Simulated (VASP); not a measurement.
# Hf3C (P6_3/mmc) in VASP: notebook

Hf3C is run at these levels: PBE; tasks: single point, relaxation of cell and atoms.

All numbers are computed with VASP 6.6.1; they aren't measurements. Logs are shortened: lines on timing, memory, paths and dates and some standing lists are left out, and cuts for length are marked.

## (1) The cell of the first run

The structure is hexagonal, space group P6_3/mmc (No. 194). The conventional cell has a = 5.896 Å, b = 5.896 Å, c = 4.555 Å, α = 90.00°, β = 90.00°, γ = 120.00°. Hf (site symmetry mm2) has 4 C at 2.80 to 2.95 Å and 8 Hf at 2.81 to 3.08 Å within 3.7 Å. Within 3.7 Å of C (site symmetry -6m2) lie 12 Hf at 2.80 to 2.95 Å.

## (2) Single point, PBE

INCAR

```
SYSTEM = Hf3C
PREC     = Accurate       ! precision mode
ENCUT    = 520            ! plane-wave cutoff, eV
EDIFF    = 1E-6           ! SCF threshold, eV
ISMEAR   = 0              ! smearing method
SIGMA    = 0.1            ! smearing width, eV
LREAL    = .FALSE.        ! projectors in reciprocal space
LASPH    = .TRUE.         ! aspherical terms in the spheres
NELM     = 100            ! most SCF steps
ALGO     = Normal         ! electronic algorithm
ISIF     = 2              ! what is computed and relaxed
LWAVE    = .FALSE.        ! write WAVECAR
LCHARG   = .FALSE.        ! write CHGCAR
GGA      = PE             ! functional
NBANDS   = 44             ! bands
```

KPOINTS

```
Automatic mesh
0
G
  3 3 4
  0 0 0
```

POSCAR

```
Hf3C
1.0
    5.8963629772      0.0000000000      0.0000000000
   -2.9481814886      5.1064001282      0.0000000000
    0.0000000000      0.0000000000      4.5554250376
Hf C
6 2
Direct
    0.8256820437      0.6513640875      0.2500000000
    0.1743179563      0.8256820437      0.7500000000
    0.3486359125      0.1743179563      0.2500000000
    0.1743179563      0.3486359125      0.7500000000
    0.8256820437      0.1743179563      0.2500000000
    0.6513640875      0.8256820437      0.7500000000
    0.3333333333      0.6666666667      0.2500000000
    0.6666666667      0.3333333333      0.7500000000
```

Potentials or basis: VASP PAW PBE potentials, release 64 (Hf_pv, C).

Command:

```sh
> cat potpaw_PBE.64/Hf_pv/POTCAR potpaw_PBE.64/C/POTCAR > POTCAR
> mpirun -np 1 vasp_std > vasp.out
```

OUTCAR:

```text
SYSTEM = Hf3C
   PREC = Accurate
   ENCUT = 520
   EDIFF = 1E-6
   ISMEAR = 0
   LREAL = .FALSE.
   LASPH = .TRUE.
   NELM = 100
   ISIF = 2
   GGA = PE

 ion  position               nearest neighbor table
   1  0.826  0.651  0.250-   8 2.80   8 2.80   3 2.81   5 2.81   6 2.89   6 2.89   2 2.89   2 2.89
                             7 2.95   7 2.95   5 3.08   3 3.08
   2  0.174  0.826  0.750-   7 2.80   7 2.80   6 2.81   4 2.81   1 2.89   1 2.89   3 2.89   3 2.89
                             8 2.95   8 2.95   6 3.08   4 3.08
   3  0.349  0.174  0.250-   8 2.80   8 2.80   5 2.81   1 2.81   4 2.89   4 2.89   2 2.89   2 2.89
                             7 2.95   7 2.95   5 3.08   1 3.08
   4  0.174  0.349  0.750-   7 2.80   7 2.80   2 2.81   6 2.81   3 2.89   3 2.89   5 2.89   5 2.89
                             8 2.95   8 2.95   2 3.08   6 3.08
   5  0.826  0.174  0.250-   8 2.80   8 2.80   3 2.81   1 2.81   4 2.89   4 2.89   6 2.89   6 2.89
                             7 2.95   7 2.95   3 3.08   1 3.08
   6  0.651  0.826  0.750-   7 2.80   7 2.80   2 2.81   4 2.81   1 2.89   1 2.89   5 2.89   5 2.89
                             8 2.95   8 2.95   2 3.08   4 3.08
   7  0.333  0.667  0.250-   2 2.80   2 2.80   6 2.80   6 2.80   4 2.80   4 2.80   1 2.95   1 2.95
                             5 2.95   3 2.95   3 2.95   5 2.95
   8  0.667  0.333  0.750-   5 2.80   5 2.80   3 2.80   3 2.80   1 2.80   1 2.80   4 2.95   4 2.95
                             2 2.95   6 2.95   6 2.95   2 2.95

  LATTYP: Found a hexagonal cell.
 ALAT       =     5.8963629772
 C/A-ratio  =     0.7725821927

  Lattice vectors:

 A1 = (   5.8963629772,   0.0000000000,   0.0000000000)
 A2 = (  -2.9481814886,   5.1064001282,   0.0000000000)
 A3 = (   0.0000000000,   0.0000000000,   4.5554250376)

Analysis of symmetry for initial positions (statically):
=====================================================================
 Subroutine PRICEL returns:
 Original cell was already a primitive cell.

 Routine SETGRP: Setting up the symmetry group for a
 hexagonal supercell.

 Subroutine GETGRP returns: Found 24 space group operations
 (whereof 12 operations were pure point group operations)
 out of a pool of 24 trial point group operations.

The static configuration has the point symmetry D_3d.
 The point group associated with its full space group is D_6h.

Analysis of symmetry for dynamics (positions and initial velocities):
=====================================================================
 Subroutine PRICEL returns:
 Original cell was already a primitive cell.

 Routine SETGRP: Setting up the symmetry group for a
 hexagonal supercell.

 Subroutine GETGRP returns: Found 24 space group operations
[... 110 lines left out ...]
   PSTRESS=    0.0 pullay stress
   NELECT =      68.0000    total number of electrons
   NUPDOWN=      -1.0000    fix difference up-down
   EMIN   =  10.00;   EMAX   =-10.00  energy-range for DOS
   EFERMI =   0.00;   METHOD = LEGACY
   ISMEAR =     0;   SIGMA  =   0.10  broadening in eV -4-tet -1-fermi 0-gaus
   EFERMI_NEDOS =   21; number of points for ismear=-14 and -15
   IALGO  =     38    algorithm
   IMIX   =      4    mixing-type and parameters
     AMIX     =   0.40;   BMIX     =  1.00
     AMIX_MAG =   1.60;   BMIX_MAG =  1.00
  volume/ion in A,a.u.               =      17.15       115.70
  Fermi-wavevector in a.u.,A,eV,Ry     =   1.295692  2.448503 22.841706  1.678818
  Thomas-Fermi vector in A             =   2.427196
   LORBIT       =      0    0 simple, 1 ext, 2 COOP (PROOUT), +10 PAW based schemes
   GGA     = PE    functional components
   LHFCALC =     F    Hartree Fock is set to
   AEXX    =    0.0000 exact exchange contribution
   IVDW    =     0    specifies the selected vdW correction
   LEPSILON=     F    determine dielectric tensor
   LRPA    =     F    only Hartree local field effects (RPA)
 non-spin polarized calculation
 Gauss-broadening in eV      SIGMA  =   0.10
  energy-cutoff  :      520.00
  volume of cell :      137.16
 maximum number of plane-waves:      3704
 NGX is ok and might be reduce to    48

 number of electron      68.0000003 magnetization

 Free energy of the ion-electron system (eV)
  ---------------------------------------------------
  ext. energy  EPLUGINS =         0.00000000
  ---------------------------------------------------
  free energy    TOTEN  =       -71.02182842 eV

  energy without entropy =      -71.01469679  energy(sigma->0) =      -71.01826261

 E-fermi :   5.6878     XC(G=0): -11.7716

 val. band max:        5.5773351496   @ k =   0.0000   0.0000   0.0000
 cond. band min:       5.8186182691   @ k =   0.3333  -0.0000   0.5000
 fundamental gap:      0.2412831195
 Fermi energy:         5.6877838665

 k-point     1 :       0.0000    0.0000    0.0000
  band No.  band energies     occupation
      1     -25.5396      2.00000
      2     -25.4283      2.00000
      3     -25.2134      2.00000
      4     -25.1818      2.00000
      5     -25.1818      2.00000
      6     -25.0532      2.00000
[... 412 lines left out ...]
     43       8.2233      0.00000
     44       8.2285      0.00000

------------------------ aborting loop because EDIFF is reached ----------------------------------------

  FORCE on cell =-STRESS in cart. coord.  units (eV):
  Direction    XX          YY          ZZ          XY          YZ          ZX
  --------------------------------------------------------------------------------------
  -------------------------------------------------------------------------------------
  Total       -0.5964308     -0.5964308     -0.8371798      0.0000000     -0.0000000      0.0000000
  in kB       -6.9669503     -6.9669503     -9.7791555      0.0000000     -0.0000000      0.0000000
  external PRESSURE =      -7.9043520 kB  Pullay stress =       0.0000000 kB

 VOLUME and BASIS-vectors are now :
 -----------------------------------------------------------------------------
  energy-cutoff  :      520.00
  volume of cell :      137.16
      direct lattice vectors                 reciprocal lattice vectors
     5.896362977  0.000000000  0.000000000     0.169596072  0.097916338  0.000000000
    -2.948181489  5.106400128  0.000000000     0.000000000  0.195832676  0.000000000
     0.000000000  0.000000000  4.555425038     0.000000000  0.000000000  0.219518484

 POSITION                                       TOTAL-FORCE (eV/Angst)
 -----------------------------------------------------------------------------------
      2.94818      3.32613      1.13886         0.000000     -0.003770      0.000000
     -1.40642      4.21626      3.41657         0.003265     -0.001885      0.000000
      1.54176      0.89014      1.13886         0.003265      0.001885     -0.000000
      0.00000      1.78027      3.41657         0.000000      0.003770     -0.000000
      4.35460      0.89014      1.13886        -0.003265      0.001885     -0.000000
      1.40642      4.21626      3.41657        -0.003265     -0.001885      0.000000
     -0.00000      3.40427      1.13886         0.000000      0.000000      0.000000
      2.94818      1.70213      3.41657         0.000000      0.000000      0.000000
 -----------------------------------------------------------------------------------
    total drift:                               -0.000000      0.000000     -0.000000

  FREE ENERGIE OF THE ION-ELECTRON SYSTEM (eV)
  ---------------------------------------------------
  free  energy   TOTEN  =       -71.0218284232 eV

  energy  without entropy=      -71.0146967876  energy(sigma->0) =      -71.01826261
```

Wall time 89 s (1 thread of Oxide Virtual Turin-like, shared host); peak memory 0.25 GiB.

Results:

```yaml
Free_energy: -71.0218 eV
Pressure: -0.8 GPa
Largest_force: 0.004 eV/Å
Band_gap_on_the_k_mesh: zero (bands 34 and 35 overlap by 0.37 eV)
```

Forces in eV/Å, atoms in the order of the input:
```
Hf   0.000 -0.004  0.000
Hf   0.003 -0.002  0.000
Hf   0.003  0.002  0.000
Hf   0.000  0.004  0.000
Hf  -0.003  0.002  0.000
Hf  -0.003 -0.002  0.000
C    0.000  0.000  0.000
C    0.000  0.000  0.000
```

Caveat: the k points lie up to 0.41 Å⁻¹ apart; spin-orbit coupling is left out, which moves the levels of the heavy elements.

## (3) Single point, PBE

INCAR

```
ALGO = Fast ; EDIFF = 1E-7
ENCUT = 520 ; GGA = PE
ISIF = 2 ; ISMEAR = 0
LASPH = T ; LCHARG = F
LREAL = F ; LWAVE = F
NBANDS = 44 ; NELM = 80
PREC = Accurate ; SIGMA = 0.1
```

KPOINTS

```
k-points
0
Gamma
  6 6 8
```

POSCAR

```
Hf3C
1.0
    5.8216956504      0.0000000000      0.0000000000
   -2.9108478252      5.0417363264      0.0000000000
    0.0000000000      0.0000000000      4.6691700466
Hf C
6 2
Direct
    0.8276425209      0.6552850419      0.2500000000
    0.1723574791      0.8276425209      0.7500000000
    0.3447149581      0.1723574791      0.2500000000
    0.1723574791      0.3447149581      0.7500000000
    0.8276425209      0.1723574791      0.2500000000
    0.6552850419      0.8276425209      0.7500000000
    0.3333333333      0.6666666667      0.2500000000
    0.6666666667      0.3333333333      0.7500000000
```

Potentials or basis: VASP PAW PBE potentials, release 64 (Hf_pv, C).

Command:

```sh
> cat potpaw_PBE.64/Hf_pv/POTCAR potpaw_PBE.64/C/POTCAR > POTCAR
> mpirun -np 1 vasp_std > vasp.out
```

Run time: 19 min. Hardware: 1 thread of Oxide Virtual Turin-like, shared host; peak memory 0.33 GiB.

The run converged. Its results:

```yaml
Free_energy: -70.9900 eV
Pressure: -0.6 GPa
Band_gap_on_the_k_mesh: zero (bands 34 and 35 overlap by 0.63 eV)
```

Forces on the atoms (eV/Å):
```
Hf   0.000  0.003  0.000
Hf  -0.002  0.001  0.000
Hf  -0.002 -0.001  0.000
Hf   0.000 -0.003  0.000
Hf   0.002 -0.001  0.000
Hf   0.002  0.001  0.000
C    0.000  0.000  0.000
C    0.000  0.000  0.000
```

Levels at points of the mesh, in eV from the Fermi level:
| k point | band 30 | band 31 | band 32 | band 33 | band 34 | band 35 | band 36 | band 37 | band 38 | band 39 |
| --- | --- | --- | --- | --- | --- | --- | --- | --- | --- | --- |
| (0.00, 0.00, 0.00) | -2.15 | -1.25 | -1.25 | -1.17 | -0.75 | -0.18 | -0.18 | 0.98 | 1.03 | 1.03 |
| (0.50, 0.00, 0.00) | -1.37 | -1.30 | -0.69 | -0.42 | -0.02 | 0.22 | 0.61 | 0.82 | 1.12 | 1.50 |
| (0.00, 0.00, 0.50) | -1.84 | -1.60 | -1.60 | -0.75 | -0.75 | -0.18 | -0.18 | -0.18 | -0.18 | 1.09 |
| (0.50, 0.00, 0.50) | -0.87 | -0.75 | -0.75 | -0.27 | -0.27 | 0.45 | 0.45 | 0.89 | 0.89 | 1.78 |

Caveat: spin-orbit coupling is left out, which moves the levels of the heavy elements.

## (4) Relaxation of cell and atoms, PBE

This run uses another cell than the first one, of 16.80 Å³/atom.

INCAR

```
  PREC = Accurate
  ENCUT = 600
  EDIFF = 1E-6
  ISMEAR = 0
  SIGMA = 0.1
  LREAL = F
  LASPH = T
  NELM = 100
  ALGO = Normal
  ISIF = 3
  LWAVE = F
  LCHARG = F
  GGA = PE
  IBRION = 2
  NSW = 90
  EDIFFG = -0.04
```

KPOINTS

```
Automatic mesh
0
Gamma
  3 3 4
```

POSCAR

```
Hf3C
1.0
    5.7828532992      0.0000000000      0.0000000000
   -2.8914266496      5.0080978634      0.0000000000
    0.0000000000      0.0000000000      4.6416320224
Hf C
6 2
Direct
    0.8330000000      0.6660000000      0.2500000000
    0.1670000000      0.8330000000      0.7500000000
    0.3340000000      0.1670000000      0.2500000000
    0.1670000000      0.3340000000      0.7500000000
    0.8330000000      0.1670000000      0.2500000000
    0.6660000000      0.8330000000      0.7500000000
    0.3333333333      0.6666666667      0.2500000000
    0.6666666667      0.3333333333      0.7500000000
```

Command:

```sh
> cat potpaw_PBE.64/Hf_pv/POTCAR potpaw_PBE.64/C/POTCAR > POTCAR
> mpirun -np 1 vasp_std > vasp.out
```

Run time: 13 min. Hardware: 1 thread of Oxide Virtual Turin-like, shared host; peak memory 0.29 GiB.

The run converged. Its results:

- Free energy: -71.0254 eV
- Relaxed volume: 17.05 Å³/atom
- Relaxed cell: a = 5.893 Å, b = 5.893 Å, c = 4.536 Å, α = 90.00°, β = 90.00°, γ = 120.00°
- Space group after relaxing (to 0.1 Å): P6_3/mmc (No. 194)
- Energy gained by relaxing: 49.8 meV/atom
- Ionic steps: 9
- Pressure after relaxing: -0.1 GPa
- Largest force after relaxing: 0.017 eV/Å
- Band gap on the k mesh: zero (bands 34 and 35 overlap by 0.36 eV)

Forces on the atoms (eV/Å):
```
Hf   0.000 -0.017  0.000
Hf   0.015 -0.009  0.000
Hf   0.015  0.009  0.000
Hf   0.000  0.017  0.000
Hf  -0.015  0.009  0.000
Hf  -0.015 -0.009  0.000
C    0.000  0.000  0.000
C    0.000  0.000  0.000
```

Step by step:
| step | energy change (eV) | largest force (eV/Å) | pressure (GPa) | volume (Å³) |
| --- | --- | --- | --- | --- |
| 1 | 0.0000 | 1.8651 | 3.04 | 134.43 |
| 2 | -0.2233 | 0.8105 | -3.61 | 140.72 |
| 3 | -0.3416 | 0.1346 | -1.71 | 138.30 |
| 4 | -0.3743 | 0.0659 | 0.85 | 135.31 |
| 5 | -0.3743 | 0.0647 | 0.83 | 135.33 |
| 6 | -0.3934 | 0.0229 | 0.50 | 135.70 |
| 7 | -0.3975 | 0.0909 | 0.29 | 135.97 |
| 8 | -0.3982 | 0.0290 | -0.37 | 136.68 |
| 9 | -0.3987 | 0.0175 | -0.11 | 136.40 |

Final structure:
```
CELL_PARAMETERS angstrom
5.89277 0.00000 0.00000
-2.94638 5.10329 0.00000
0.00000 0.00000 4.53560
ATOMIC_POSITIONS crystal
Hf 0.82561 0.65122 0.25000
Hf 0.17439 0.82561 0.75000
Hf 0.34878 0.17439 0.25000
Hf 0.17439 0.34878 0.75000
Hf 0.82561 0.17439 0.25000
Hf 0.65122 0.82561 0.75000
C 0.33333 0.66667 0.25000
C 0.66667 0.33333 0.75000
```

Levels at points of the mesh, in eV from the Fermi level:
```csv
k point,band 30,band 31,band 32,band 33,band 34,band 35,band 36,band 37,band 38,band 39
"(0.00, 0.00, 0.00)",-2.29,-1.35,-1.29,-1.29,-0.46,-0.10,-0.10,0.63,0.98,0.98
"(0.00, 0.00, 0.50)",-1.89,-1.60,-1.60,-0.54,-0.54,-0.11,-0.11,-0.11,-0.11,0.88
```

Caveat: the k points lie up to 0.41 Å⁻¹ apart in the final cell; spin-orbit coupling is left out, which moves the levels of the heavy elements.

## (5) Summary

```csv
task,cell,k mesh,cutoff (eV),gap on the mesh (eV),pressure (GPa)
single point,"a = 5.896, b = 5.896, c = 4.555 Å, angles 90.0, 90.0, 120.0°, 8 atoms, atomic positions A",3 × 3 × 4,520,none,-0.8
single point,"a = 5.822, b = 5.822, c = 4.669 Å, angles 90.0, 90.0, 120.0°, 8 atoms, atomic positions B",6 × 6 × 8,520,none,-0.6
relaxation of cell and atoms,"relaxed from a = 5.783, b = 5.783, c = 4.642 Å, angles 90.0, 90.0, 120.0°, 8 atoms, atomic positions C",3 × 3 × 4,600,none,-0.1
```

Alike in all rows: level PBE; potentials or basis VASP PAW PBE potentials, release 64 (Hf_pv, C); no spin polarisation; smearing gaussian 0.1 eV.

Caveats: some runs use coarse meshes; spin-orbit coupling is left out, which moves the levels of the heavy elements.

Absolute energies hang on the potentials; compare differences alone.

The gap in the log of VASP goes by the Fermi energy; the results here count the filled bands.